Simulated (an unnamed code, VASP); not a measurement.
## AlN: VASP beside the unnamed code

Contents of POSCAR:

```
AlN
1.0
    0.0000000000      2.0188684454      2.0188684454
    2.0188684454      0.0000000000      2.0188684454
    2.0188684454      2.0188684454      0.0000000000
Al N
1 1
Direct
    0.0000000000      0.0000000000      0.0000000000
    0.5000000000      0.5000000000      0.5000000000
```

The input INCAR.step1:

```
  ALGO = Normal
  EDIFF = 1E-5
  ENCUT = 520
  GGA = PE
  ISIF = 2
  ISMEAR = 0
  LASPH = T
  LCHARG = F
  LREAL = F
  LWAVE = T
  NBANDS = 11
  NELM = 80
  PREC = Accurate
  SIGMA = 0.01
```

INCAR.step2

```
  AEXX = 0.5
  ALGO = Normal
  EDIFF = 1E-7
  ENCUT = 520
  GGA = PE
  HFSCREEN = 0.1
  ISIF = 2
  ISMEAR = 0
  ISTART = 1
  LASPH = T
  LCHARG = F
  LHFCALC = T
  LREAL = F
  LWAVE = F
  NBANDS = 11
  NELM = 80
  PREC = Accurate
  PRECFOCK = Normal
  SIGMA = 0.01
```

KPOINTS

```
k-points
0
Gamma
  6 6 6
```

Input for the unnamed code:

```yaml
crystal:
  lattice:
    - [0.0, 2.0188684454, 2.0188684454]
    - [2.0188684454, 0.0, 2.0188684454]
    - [2.0188684454, 2.0188684454, 0.0]
  atoms:
    - { symbol: Al, position: [0.0, 0.0, 0.0] }
    - { symbol: "N", position: [0.5, 0.5, 0.5] }
kpoints:
  mp_grid: { grid: [6, 6, 6] }
hamiltonian:
  xc: { exchange: pbe, correlation: pbe, exx: { coeff: 0.5, omega: 0.1 } }
scf:
  occupations: { method: fixed }
  n_extra_bands: 4
output:
  forces: true
  stress: true
  eigenvalues: true
```

Alike in both runs: task single point; functional PBE-based screened hybrid with a share of 0.5 of exact exchange and HFSCREEN = 0.1; k mesh 6 × 6 × 6; no spin polarisation.

```csv
,VASP,unnamed code
version,VASP 6.6.1,unnamed code
potentials or method,"VASP PAW PBE potentials, release 64 (Al, N)",plane waves
plane-wave cutoff (eV),520,420
occupations,"gaussian, width 0.01 eV",fixed
valence electrons in the cell,8,8
```

VASP gave:

```
gap on the k mesh at the Fermi level (eV) : 8.07
pressure (GPa)                            : -9.4
```

Question: Which values does the unnamed code return?

Answer: gap on the k mesh at the Fermi level (eV): 8.30; pressure (GPa): -9.3.

VASP's potentials were made for PBE, not for PBE-based screened hybrid. The unnamed code's warnings: stress exchange threshold loose, stress scf threshold loose.

The k mesh is coarse, so the values compare programs but aren't converged.

How long it took:

|  | VASP | unnamed code |
| --- | --- | --- |
| wall time | not given | 4.4 s |
| run on | 1 core | 4 threads |
| processor | Intel Xeon Platinum 8259CL (Skylake/Cascade Lake) | not recorded |
| launch command | `mpirun -np 1 vasp_std > vasp.out` | `dft run input.yaml --threads 4 --pin off --max-ram 3686MiB --backend cpu --events-out ev --progress --plain --runs-dir out` |

Each run was timed once on a host shared with other jobs, which can slow it. A time includes anything else that the run computed. The unnamed code was a development build. These times show the scale of the cost.
